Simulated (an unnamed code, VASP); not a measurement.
# MgO: VASP beside the unnamed code

Contents of INCAR:

```
ALGO = Normal
EDIFF = 1E-6
ENCUT = 840
GGA = PE
GGA_COMPAT = False
ISIF = 2
ISMEAR = 0
LASPH = True
LCHARG = False
LREAL = False
LWAVE = False
NBANDS = 15
NELM = 120
PREC = Accurate
SIGMA = 0.05
```

The input KPOINTS:

```
k-points
0
Gamma
  10 10 10
```

Contents of POSCAR:

```
MgO
1.0
    0.0000000000      2.1627432290      2.1627432290
    2.1627432290      0.0000000000      2.1627432290
    2.1627432290      2.1627432290      0.0000000000
Mg O
1 1
Direct
    0.0199592763      0.0199592763     -0.0199592763
    0.4696787168      0.4696787168      0.5303212832
```

Input for the unnamed code:

```yaml
crystal:
  lattice:
    - [0.0, 2.162743229, 2.162743229]
    - [2.162743229, 0.0, 2.162743229]
    - [2.162743229, 2.162743229, 0.0]
  atoms:
    - { symbol: Mg, position: [0.0199592763, 0.0199592763, -0.0199592763] }
    - { symbol: O, position: [0.4696787168, 0.4696787168, 0.5303212832] }
basis:
  ecutwfc: 520.0
kpoints:
  mp_grid: { grid: [10, 10, 10] }
hamiltonian:
  xc: pbe
  pseudopotentials: { kind: paw, paw: { folder: soft_1 } }
scf:
  occupations: { method: gaussian, width: 0.05 }
output:
  forces: true
  stress: true
  eigenvalues: true
```

Change from the starting cell: mode 6 frozen in at -0.129 Å, equal normal strain along x, y and z +0.0167.

Alike in both runs: task single point; functional PBE; k mesh 10 × 10 × 10; occupations gaussian, width 0.05 eV; no spin polarisation.

```csv
,VASP,unnamed code
version,VASP 6.6.1,unnamed code
potentials or method,"VASP PAW PBE potentials, release 64 (Mg_sv, O)","scalar-relativistic, plane waves, PAW"
plane-wave cutoff (eV),840,520
valence electrons in the cell,16,16
```

The unnamed code gave:

```
gap on the k mesh at the Fermi level (eV)                     : 4.01
least direct gap on the mesh (eV)                             : 4.01
pressure (GPa)                                                : -3.0
traceless stress, the component that is largest in VASP (GPa) : 8.55
rms of the force components (eV/Å)                            : 0.640
```

Q: What did VASP give for the same quantities?

A: gap on the k mesh at the Fermi level (eV): 4.00; least direct gap on the mesh (eV): 4.00; pressure (GPa): -3.0; traceless stress, the component that is largest in VASP (GPa): 8.65; rms of the force components (eV/Å): 0.654.

Atom by atom the forces differ by 0.013 eV/Å (rms over components).

How long it took:

- unnamed code: 1.1 s of wall time on 1 thread of an AMD EPYC 9R45 (Zen 5), started by `dft run input.yaml --threads 1 --pin off --max-ram 2048MiB --backend cpu --events-out ev --progress --plain --runs-dir out`.

Each time is that of a single run on a host shared with other jobs, which can slow it. A run may also have computed things that aren't shown. The unnamed code was a development build.
